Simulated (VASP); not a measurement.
Set up this calculation in VASP 6.6.1, as the native input.

* Task: single point
* Functional: PBEsol
* Potentials or basis: VASP PAW PBE potentials, release 64 (Ni_sv_GW)
* Cutoff: 590 eV
* k mesh: 12 × 12 × 7
* Occupations: fermi-dirac, width 0.05 eV
* Spin: no spin polarisation
* Dipole correction: no
* Second run: valence_matched
* Further INCAR settings: ALGO = Normal; EDIFF = 1e-06; NBANDS = 25

The structure of Ni lies in POSCAR:

```
Ni
1.0
    2.4480228978      0.0000000000      0.0000000000
   -1.2240114489      2.1200500186      0.0000000000
    0.0000000000      0.0000000000      4.0728075700
Ni
2
Direct
    0.6666666667      0.3333333333      0.7500000000
    0.3333333333      0.6666666667      0.2500000000
```

These files were run (other wordings do the same):

INCAR

```
PREC     = Accurate       # precision mode
ENCUT    = 590            # plane-wave cutoff, eV
EDIFF    = 1E-6           # SCF threshold, eV
ISMEAR   = -1             # smearing method
SIGMA    = 0.05           # smearing width, eV
LREAL    = False          # projectors in reciprocal space
LASPH    = True           # aspherical terms in the spheres
NELM     = 120            # most SCF steps
ALGO     = Normal         # electronic algorithm
ISIF     = 2              # what is computed and relaxed
LWAVE    = False          # write WAVECAR
LCHARG   = False          # write CHGCAR
GGA      = PS             # functional
NBANDS   = 25             # bands
GGA_COMPAT= False
```

KPOINTS

```
Automatic mesh
0
Gamma
  12 12 7
```

Potentials or basis: VASP PAW PBE potentials, release 64 (Ni_sv_GW).

Command:

```console
$ cat potpaw_PBE.64/Ni_sv_GW/POTCAR > POTCAR
$ mpirun -np 1 vasp_std > vasp.out
```

Results of the run:

```yaml
Pressure: -8.4 GPa
Band_gap_on_the_k_mesh: zero (band 18 reaches 8.00 eV, above the bottom of band 19 at 7.50 eV)
```

Caveat: the PAW data sets were made with another functional, which shifts forces and pressure a little; the run has no spin polarisation.

Run time: 43 s on 1 thread of Intel(R) Xeon(R) Platinum 8259CL CPU @ 2.50GHz (Skylake/Cascade Lake) (shared host), peak memory 0.18 GiB.
